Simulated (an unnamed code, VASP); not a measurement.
## Two plane-wave programs on Ga8As7

```
Ga As
1.0
    -5.77022   -5.76982    0.00060
    -0.05763   -5.71199    5.71546
    -5.71245   -0.05763    5.71542
Ga As
8 7
Cartesian
  -2.9395 -0.1159 2.9912
  -5.6601 -2.8350 3.0021
  -2.5947 -3.1682 5.5678
  -5.8192 -5.7187 5.7854
  -0.3382 -5.4250 5.5683
  -8.5426 -2.9953 5.7817
  -11.3175 -8.4917 8.3902
  -8.8180 -5.9904 8.3833
  -1.4788 -1.3758 1.4300
  -4.3902 -4.2822 1.4330
  -4.3501 -7.1793 4.3788
  -4.2952 -1.4702 4.5234
  -7.1831 -4.3607 4.2698
  -4.2572 -4.3655 7.1466
  -7.1669 -7.2767 7.1505
```

Alike in both runs: task single point; functional PBE; k mesh 5 × 5 × 5; occupations gaussian, width 0.1 eV; no spin polarisation.

|  | VASP | unnamed code |
| --- | --- | --- |
| version | VASP 6.6.1 | unnamed code |
| potentials or method | VASP PAW PBE potentials, release 64 (Ga_d, As) | scalar-relativistic, plane waves, PAW |
| plane-wave cutoff (eV) | 520 | 420 |
| valence electrons in the cell | 139 | 209 |

The unnamed code gave:

```
gap on the k mesh at the Fermi level (eV)                     : none
pressure (GPa)                                                : -0.1
traceless stress, the component that is largest in VASP (GPa) : 0.19
rms of the force components (eV/Å)                            : 0.029
```

Problem. Which values does VASP return?

Solution. gap on the k mesh at the Fermi level (eV): none; pressure (GPa): 0.0; traceless stress, the component that is largest in VASP (GPa): 0.19; rms of the force components (eV/Å): 0.033.

Atom by atom the forces differ by 0.006 eV/Å (rms over components). A gap of «none» marks a metal or a gap that the smearing closes. VASP's potentials hold 139 valence electrons a cell and the unnamed code's 209, so a difference there can come from the potentials and not from the codes.

Time and hardware:

|  | VASP | unnamed code |
| --- | --- | --- |
| wall time | not given | 67 s |
| run on | 4 cores (one MPI rank each) | 4 threads |
| processor | virtual AMD Turin | Intel Xeon 6975P-C (Granite Rapids) |
| launch command | `mpirun -np 4 vasp_std > vasp.out` | `dft run input.yaml --threads 4 --pin off --max-ram 9216MiB --backend cpu --events-out ev --progress --plain --runs-dir out` |

Each time is that of a single run on a shared host, so it is rough. A run may also have computed things that aren't shown. The unnamed code was a development build.
